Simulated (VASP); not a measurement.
Set up this calculation in VASP 6.6.1, as the native input.

```
Task                   : single point
Functional             : PBEsol
Dispersion             : D3(BJ)
Potentials or basis    : VASP PAW PBE potentials, release 64 (Se, In_d)
Cutoff                 : 400 eV
k mesh                 : 12 × 12 × 1
Occupations            : gaussian, width 0.04 eV
Spin                   : no spin polarisation
Dipole correction      : yes
Further INCAR settings : ALGO = Normal; EDIFF = 1e-06; NBANDS = 27; NELMDL = -8
```

The structure of InSe lies in POSCAR:

```
InSe
1.0
    3.9499754614      0.0000000000      0.0000000000
   -1.9749877307      3.4207790939      0.0000000000
    0.0000000000      0.0000000000     26.3400000000
Se In
2 2
Direct
    0.0000000000      0.0000000000      0.5056383587
    0.0000000000      0.0000000000      0.7093845581
    0.6666666667      0.3333333333      0.5553916965
    0.6666666667      0.3333333333      0.6600492943
```

These files were run (other wordings do the same):

INCAR

```
PREC = Accurate
ENCUT = 400
EDIFF = 1E-6
ISMEAR = 0
SIGMA = 0.04
LREAL = False
LASPH = True
NELM = 120
ALGO = Normal
ISIF = 2
LWAVE = False
LCHARG = True
LDIPOL = True
IDIPOL = 3
DIPOL = 0.5 0.5 0.608
GGA = PS
IVDW = 12
LELF = True
LVHAR = True
LVACPOTAV = True
NBANDS = 27
GGA_COMPAT = False
NELMDL = -8
```

KPOINTS

```
Automatic mesh
0
Gamma
  12 12 1
```

Potentials or basis: VASP PAW PBE potentials, release 64 (Se, In_d).

Command:

```sh
$ cat potpaw_PBE.64/Se/POTCAR potpaw_PBE.64/In_d/POTCAR > POTCAR
$ mpirun -np 1 vasp_std > vasp.out
```

It gave:

```yaml
Largest_force: 0.051 eV/Å
Band_gap_on_the_k_mesh: 1.84 eV (least direct gap 1.93 eV)
Dispersion_energy_per_atom: -0.208 eV
```

Caveat: the PAW data sets were made with another functional, which shifts forces and pressure a little; spin-orbit coupling is left out, which moves the levels of the heavy elements.

Wall time 9.1 min on 1 thread of Intel Xeon 8481C, on a shared host, peak memory 0.41 GiB.
